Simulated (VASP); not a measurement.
# ZrSi15C15 (a cell with a defect) in VASP: notebook

The runs below take ZrSi15C15 (a cell with a defect) through single point, with PBE.

Everything below comes from runs of VASP 6.6.1. Logs are shortened: lines on timing, memory, paths and dates and some standing lists are left out, and cuts for length are marked.

### Step 1. The cell of the first run

The cell holds a defect, 31 atoms: a = 6.188 Å, b = 6.188 Å, c = 10.129 Å, α = 90.00°, β = 90.00°, γ = 120.00°.

### Step 2. Single point, PBE

Input file INCAR:

```
SYSTEM = ZrSi15C15
PREC = Accurate
ENCUT = 520
EDIFF = 1E-6
ISMEAR = -1
SIGMA = 0.01
LREAL = Auto
LASPH = .True.
NELM = 120
ALGO = Normal
ISIF = 2
LWAVE = .False.
LCHARG = .True.
GGA = PE
LELF = .True.
LVHAR = .True.
NBANDS = 87
NELECT = 130.0
GGA_COMPAT = .False.
```

Input file KPOINTS:

```
regular mesh
0
Gamma
  1 1 1
  0 0 0
```

Input file POSCAR:

```
ZrSi15C15
1.0
    6.1879230300      0.0000000600      0.0000000000
   -3.0939615600      5.3588985100      0.0000000000
    0.0000000000      0.0000000000     10.1287833600
Si Zr C
15 1 15
Direct
    0.3304960103      0.1779317109      0.9383443857
    0.0074529383      0.0034008854      0.7130166322
   -0.0117929722      0.0028539448      0.1858882684
    0.3363541800      0.6729927751      0.9382895914
    0.1346178976      0.7942326178      0.4397282321
    0.0164069569      0.4953833319      0.6940740808
   -0.0027676167      0.4964344809      0.1892177897
    0.8264269364      0.1673612495      0.9425281064
    0.6936987011      0.3355514114      0.4332230085
    0.4987531007      0.0060850136      0.6882674604
    0.4800664065      0.0035064988      0.1843486956
    0.8412847440      0.6699783440      0.9450893222
    0.6235889036      0.8427871799      0.4185136407
    0.5410321630      0.5362540384      0.6919394710
    0.4971020297      0.5015547440      0.1834118604
    0.2306702781      0.3033334151      0.4523521569
    0.3443219729      0.1931158012      0.7351003309
    0.1708648898      0.3307399807      0.2413103246
   -0.0039630740      0.0031900213     -0.0019223434
    0.3504798388      0.6766006059      0.7471742391
    0.1418914883      0.8281843709      0.2531063119
    0.0032285487      0.4648173492      0.5069328484
    0.0040893266      0.5013263443      0.0016417569
    0.8292534846      0.1597678979      0.7505246909
    0.6647891521      0.3329023598      0.2482753269
    0.4625834775      0.0130405478      0.4986802285
    0.4888280759      0.0070167350     -0.0054943420
    0.8667397451      0.6743680518      0.7579993299
    0.6478133856      0.8396792648      0.2362322221
    0.6172777981      0.5914131341      0.5037318717
    0.5062748521      0.5081184062     -0.0043253961
```

Potentials or basis: VASP PAW PBE potentials, release 64 (Si, Zr_sv, C).

The run is started by

```sh
> cat potpaw_PBE.64/Si/POTCAR potpaw_PBE.64/Zr_sv/POTCAR potpaw_PBE.64/C/POTCAR > POTCAR
> mpirun -np 1 vasp_gam > vasp.out
```

OUTCAR:

```text
SYSTEM = ZrSi15C15
   PREC = Accurate
   ENCUT = 520
   EDIFF = 1E-6
   ISMEAR = -1
   LREAL = Auto
   LASPH = .True.
   NELM = 120
   ISIF = 2
   GGA = PE
   NELECT = 130.0

 ion  position               nearest neighbor table
   1  0.330  0.178  0.938-  27 1.85  31 1.86  19 1.89  17 2.06   2 2.87  15 3.03  11 3.04   4 3.05
                             8 3.09  12 3.09   8 3.10  12 3.11   3 3.11  10 3.12   4 3.14
   2  0.007  0.003  0.713-  17 1.82  28 1.83  24 1.83   1 2.87  14 2.90  12 2.95   8 2.97   6 3.02
                            10 3.04  16 3.12
   3  0.988  0.003  0.186-  18 1.85  21 1.89  29 1.89  19 1.90   8 3.02  12 3.02   7 3.03  11 3.04
                            13 3.06  15 3.07   1 3.11  15 3.12  11 3.15  16 3.19
   4  0.336  0.673  0.938-  27 1.88  31 1.89  23 1.89  20 1.94   6 3.01   1 3.05   8 3.05  12 3.05
                            15 3.06  11 3.06  10 3.10  14 3.10   7 3.12  12 3.13   8 3.14   1 3.14
   5  0.135  0.794  0.440-  26 1.89  21 1.90  22 1.90   9 2.79  13 2.90  16 2.90   7 3.00   6 3.04
                            16 3.38
   6  0.016  0.495  0.694-  20 1.87  28 1.88  24 1.89  22 1.90   4 3.01   2 3.02   5 3.04   8 3.07
                            14 3.08  10 3.08  10 3.12  14 3.13  16 3.28
   7  0.997  0.496  0.189-  25 1.88  18 1.89  21 1.90  23 1.90   9 2.96   5 3.00   3 3.03  12 3.04
                             8 3.06  11 3.07  15 3.08  15 3.11   4 3.12  11 3.13  16 3.51
   8  0.826  0.167  0.943-  19 1.88  27 1.88  23 1.89  24 1.95   2 2.97   3 3.02   4 3.05   7 3.06
                            12 3.07  11 3.07   6 3.07   1 3.09   1 3.10  10 3.12  12 3.12   4 3.14
   9  0.694  0.336  0.433-  22 1.83  25 1.88  26 1.90  30 2.00  16 2.78   5 2.79  13 2.86   7 2.96
                            11 3.10  10 3.13  16 3.43
  10  0.499  0.006  0.688-  20 1.87  24 1.88  17 1.89  26 1.94   2 3.04  14 3.05   6 3.08   4 3.10
                             8 3.12   6 3.12   1 3.12   9 3.13  13 3.14
  11  0.480  0.004  0.184-  29 1.85  25 1.88  27 1.92  21 1.94  13 2.88  15 3.03   1 3.04   3 3.04
                             4 3.06   7 3.07   8 3.07   9 3.10   7 3.13   3 3.15
  12  0.841  0.670  0.945-  19 1.87  23 1.87  31 1.87  28 1.90   2 2.95   3 3.02  14 3.03  15 3.04
                             7 3.04   4 3.05   8 3.07   1 3.09   1 3.11   8 3.12   4 3.13
  13  0.624  0.843  0.419-  30 1.76  29 1.85  26 1.95   9 2.86  11 2.88   5 2.90  16 3.01  15 3.01
                             3 3.06  10 3.14  16 3.41
  14  0.541  0.536  0.692-  20 1.87  28 1.88  17 1.90  30 1.95   2 2.90  16 2.98  12 3.03  10 3.05
                             6 3.08   4 3.10   6 3.13
  15  0.497  0.502  0.183-  18 1.84  29 1.89  31 1.90  25 1.92  13 3.01   1 3.03  11 3.03  12 3.04
                             4 3.06   3 3.07   7 3.08  16 3.10   7 3.11   3 3.12
  16  0.231  0.303  0.452-  22 2.17  18 2.19  30 2.22   9 2.78  26 2.84   5 2.90  14 2.98  13 3.01
                            15 3.10   2 3.12   3 3.19   6 3.28   5 3.38  13 3.41   9 3.43   7 3.51
  17  0.344  0.193  0.735-   2 1.82  10 1.89  14 1.90   1 2.06
  18  0.171  0.331  0.241-  15 1.84   3 1.85   7 1.89  16 2.19
  19  0.996  0.003  0.998-  12 1.87   8 1.88   1 1.89   3 1.90
  20  0.350  0.677  0.747-  14 1.87  10 1.87   6 1.87   4 1.94
  21  0.142  0.828  0.253-   3 1.89   7 1.90   5 1.90  11 1.94
  22  0.003  0.465  0.507-   9 1.83   6 1.90   5 1.90  16 2.17
  23  0.004  0.501  0.002-  12 1.87   8 1.89   4 1.89   7 1.90
  24  0.829  0.160  0.751-   2 1.83  10 1.88   6 1.89   8 1.95
  25  0.665  0.333  0.248-   7 1.88   9 1.88  11 1.88  15 1.92
[... 200 lines left out ...]
  Thomas-Fermi vector in A             =   2.329086
   LORBIT       =      0    0 simple, 1 ext, 2 COOP (PROOUT), +10 PAW based schemes
   GGA     = PE    functional components
   LHFCALC =     F    Hartree Fock is set to
   AEXX    =    0.0000 exact exchange contribution
   IVDW    =     0    specifies the selected vdW correction
   LEPSILON=     F    determine dielectric tensor
   LRPA    =     F    only Hartree local field effects (RPA)
 non-spin polarized calculation
  energy-cutoff  :      520.00
  volume of cell :      335.88
 maximum number of plane-waves:      4519
 NGX is ok and might be reduce to    48
   NGX = 23   NGY = 23   NGZ = 37

 number of electron     130.0000000 magnetization

 Free energy of the ion-electron system (eV)
  ---------------------------------------------------
  ext. energy  EPLUGINS =         0.00000000
  ---------------------------------------------------
  free energy    TOTEN  =      -232.47887185 eV

  energy without entropy =     -232.47887185  energy(sigma->0) =     -232.47887185

 E-fermi :   8.4184     XC(G=0): -11.1910

 val. band max:        8.1361337507   @ k =   0.0000   0.0000   0.0000
 cond. band min:       9.4538814692   @ k =   0.0000   0.0000   0.0000
 fundamental gap:      1.3177477185
 Fermi energy:         8.4183662265

 k-point     1 :       0.0000    0.0000    0.0000
  band No.  band energies     occupation
      1     -40.1939      2.00000
      2     -18.4117      2.00000
      3     -18.3431      2.00000
      4     -18.2538      2.00000
      5      -7.0070      2.00000
      6      -5.9269      2.00000
[... 69 lines left out ...]
     76      11.9582      0.00000
     77      12.3153      0.00000
 [bands above 77 left out]

------------------------ aborting loop because EDIFF is reached ----------------------------------------

  FORCE on cell =-STRESS in cart. coord.  units (eV):
  Direction    XX          YY          ZZ          XY          YZ          ZX
  --------------------------------------------------------------------------------------
  -------------------------------------------------------------------------------------
  Total       -9.5253319      1.2798231    -30.2305368      5.6921444     -0.5413866      0.5525121
  in kB      -45.4373482      6.1049599   -144.2044697     27.1524343     -2.5825004      2.6355704
  external PRESSURE =     -61.1789527 kB  Pullay stress =       0.0000000 kB

 VOLUME and BASIS-vectors are now :
 -----------------------------------------------------------------------------
  energy-cutoff  :      520.00
  volume of cell :      335.88
      direct lattice vectors                 reciprocal lattice vectors
     6.187923030  0.000000060  0.000000000     0.161605112  0.093302757  0.000000000
    -3.093961560  5.358898510  0.000000000    -0.000000002  0.186605511  0.000000000
     0.000000000  0.000000000 10.128783360     0.000000000  0.000000000  0.098728541

 POSITION                                       TOTAL-FORCE (eV/Angst)
 -----------------------------------------------------------------------------------
      1.49457      0.95352      9.50429         0.015305     -0.007744      0.083107
      0.03560      0.01823      7.22199         0.009096      0.081296      0.109093
      6.10612      0.01529      1.88282         0.122561      0.123858      0.053134
     -0.00088      3.60650      9.50373        -0.005787     -0.005938      0.003694
     -1.62432      4.25621      4.45391         0.704572      0.283893     -0.209085
     -1.43117      2.65471      7.03013        -0.129087      0.073460     -0.049890
[... 23 lines left out ...]
      1.98986      3.16932      5.10219        -1.744198     -2.618836     -0.436482
      1.56069      2.72296     10.08497        -0.010550      0.039211     -0.023803
 -----------------------------------------------------------------------------------
    total drift:                               -0.000876      0.017636      0.008709

  FREE ENERGIE OF THE ION-ELECTRON SYSTEM (eV)
  ---------------------------------------------------
  free  energy   TOTEN  =      -232.4788718542 eV

  energy  without entropy=     -232.4788718542  energy(sigma->0) =     -232.47887185
```

stdout:

```text
POSCAR found type information on POSCAR SiZrC
 POSCAR found :  3 types and      31 ions
 scaLAPACK will be used
 LDA part: xc-table for (Slater+PW92), standard interpolation
 POSCAR, INCAR and KPOINTS ok, starting setup
 FFT: planning ... GRIDC
 FFT: planning ... GRID_SOFT
 FFT: planning ... GRID
 WAVECAR not read
 entering main loop
 the old and the new charge density differ
 old charge density:   132.00000 new  130.00000
    0.391E+01
```

Wall time 2.7 min (1 thread of Intel Xeon 8259CL, shared host); peak memory 0.41 GiB.

What came out:

```
Free energy   : -232.4789 eV
Largest force : 3.177 eV/Å
```

Forces in eV/Å, atoms in the order of the input:
```
Si   0.015 -0.008  0.083
Si   0.009  0.081  0.109
Si   0.123  0.124  0.053
Si  -0.006 -0.006  0.004
Si   0.705  0.284 -0.209
Si  -0.129  0.073 -0.050
Si   0.081 -0.058 -0.022
Si   0.018  0.003  0.004
Si  -0.356  0.516  0.061
Si   0.009 -0.028  0.058
Si   0.100  0.030  0.017
Si  -0.068  0.032 -0.039
Si   0.829  1.160  0.210
Si  -0.281 -0.254  0.037
Si   0.137 -0.005  0.069
Zr   0.137  0.111  0.557
C    0.005 -0.070  0.170
C    0.165  0.100  0.141
C    0.025  0.013  0.030
C   -0.097  0.000  0.070
C    0.121 -0.038 -0.217
C   -0.267  0.302 -0.051
C   -0.024  0.007 -0.163
C   -0.009  0.022 -0.063
C    0.096 -0.002 -0.139
C    0.446  0.137 -0.051
C    0.043 -0.028 -0.021
C   -0.247 -0.006 -0.279
C    0.178  0.088  0.092
C   -1.744 -2.619 -0.436
C   -0.011  0.039 -0.024
```

Caveat: the k points lie up to 1.17 Å⁻¹ apart; the cell carries a net charge on a neutralising background, which shifts energy and pressure; the cell is charged against a uniform background, so pressure and absolute levels hang on convention.

### Step 3. Single point, PBE

Input file INCAR:

```
ALGO     = Normal         # electronic algorithm
EDIFF    = 1E-6           # SCF threshold, eV
ENCUT    = 520            # plane-wave cutoff, eV
GGA      = PE             # functional
GGA_COMPAT= False        
ISIF     = 2              # what is computed and relaxed
ISMEAR   = -1             # smearing method
LASPH    = True           # aspherical terms in the spheres
LCHARG   = True           # write CHGCAR
LELF     = True           # ELF
LREAL    = Auto         
LVHAR    = True         
LWAVE    = False          # write WAVECAR
NBANDS   = 87             # bands
NELECT   = 130.0        
NELM     = 120            # most SCF steps
PREC     = Accurate       # precision mode
SIGMA    = 0.01           # smearing width, eV
```

Input file KPOINTS:

```
k-points
0
Gamma
  1 1 1
```

Input file POSCAR:

```
ZrSi15C15
1.0
    6.1879230300      0.0000000600      0.0000000000
   -3.0939615600      5.3588985100      0.0000000000
    0.0000000000      0.0000000000     10.1287833600
Si Zr C
15 1 15
Direct
    0.3333968991      0.1820207974      0.9365389369
    0.0082891866      0.0024036655      0.7096456449
   -0.0166695781      0.0004075466      0.1842344666
    0.3407712182      0.6769680323      0.9384048076
    0.0998124922      0.7835401223      0.4454847971
    0.0243836003      0.4955723632      0.6956266858
   -0.0008973317      0.5031657149      0.1900262777
    0.8295203955      0.1707087657      0.9427236876
    0.6996058094      0.3127372080      0.4315731559
    0.5028803796      0.0109468335      0.6869198158
    0.4785865774      0.0056606728      0.1839363064
    0.8470799238      0.6722511991      0.9465113093
    0.5587553096      0.7851693699      0.4127979493
    0.5638177244      0.5532530539      0.6915663758
    0.4946663072      0.5054917471      0.1816303039
    0.2260973015      0.3006972391      0.4374435549
    0.3499809094      0.2010903877      0.7302398262
    0.1638185242      0.3288151449      0.2366683060
   -0.0016304900      0.0057287892     -0.0026921298
    0.3590426514      0.6808285269      0.7452205987
    0.1412307048      0.8340674829      0.2583303351
    0.0112131139      0.4535906016      0.5083778394
    0.0082495654      0.5043364778      0.0055827041
    0.8330371752      0.1629069758      0.7519929817
    0.6646210962      0.3371050892      0.2520084505
    0.4431786083      0.0099529732      0.4999374377
    0.4914019409      0.0119197948     -0.0053961071
    0.8816181673      0.6779771888      0.7654254933
    0.6417717588      0.8386850307      0.2334136210
    0.7689079870      0.7323424667      0.5154485800
    0.5096908093      0.5100620891     -0.0041569652
```

Potentials or basis: VASP PAW PBE potentials, release 64 (Si, Zr_sv, C).

The run is started by

```sh
> cat potpaw_PBE.64/Si/POTCAR potpaw_PBE.64/Zr_sv/POTCAR potpaw_PBE.64/C/POTCAR > POTCAR
> mpirun -np 1 vasp_gam > vasp.out
```

Run time: 2.7 min. Hardware: 1 thread of Intel Xeon 8259CL, shared host; peak memory 0.41 GiB.

The run converged. Its results:

| Quantity | Value |
| --- | --- |
| Free energy | -229.5612 eV |
| Largest force | 0.040 eV/Å |

Forces in eV/Å, atoms in the order of the input:
```
Si  -0.009 -0.012  0.022
Si   0.008 -0.009 -0.007
Si  -0.012  0.003  0.001
Si  -0.007  0.006  0.005
Si   0.011  0.003  0.009
Si  -0.009  0.003  0.004
Si  -0.001 -0.011  0.013
Si   0.005  0.002  0.014
Si  -0.019  0.012  0.005
Si  -0.014 -0.001  0.010
Si   0.003  0.003  0.000
Si   0.005  0.003  0.006
Si   0.003 -0.010 -0.001
Si  -0.007 -0.027  0.026
Si  -0.003 -0.006  0.022
Zr   0.023 -0.003  0.026
C    0.010  0.021 -0.014
C    0.009  0.020 -0.033
C   -0.004 -0.010  0.006
C    0.007  0.006 -0.005
C    0.002 -0.011 -0.019
C   -0.017  0.010  0.007
C   -0.001 -0.011 -0.019
C   -0.016  0.004 -0.012
C    0.002 -0.008 -0.023
C    0.012 -0.009  0.002
C   -0.008 -0.007 -0.013
C    0.014  0.002  0.004
C    0.012  0.008  0.003
C   -0.010  0.013 -0.021
C    0.012  0.017 -0.016
```

Levels at points of the mesh, in eV from the Fermi level:
```tsv
k point	band 62	band 63	band 64	band 65	band 66	band 67	band 68	band 69
(0.00, 0.00, 0.00)	-0.81	-0.67	-0.57	-0.35	0.63	0.91	1.46	1.57
```

Caveat: the k points lie up to 1.17 Å⁻¹ apart; the cell carries a net charge on a neutralising background, which shifts energy and pressure; the cell is charged against a uniform background, so pressure and absolute levels hang on convention.
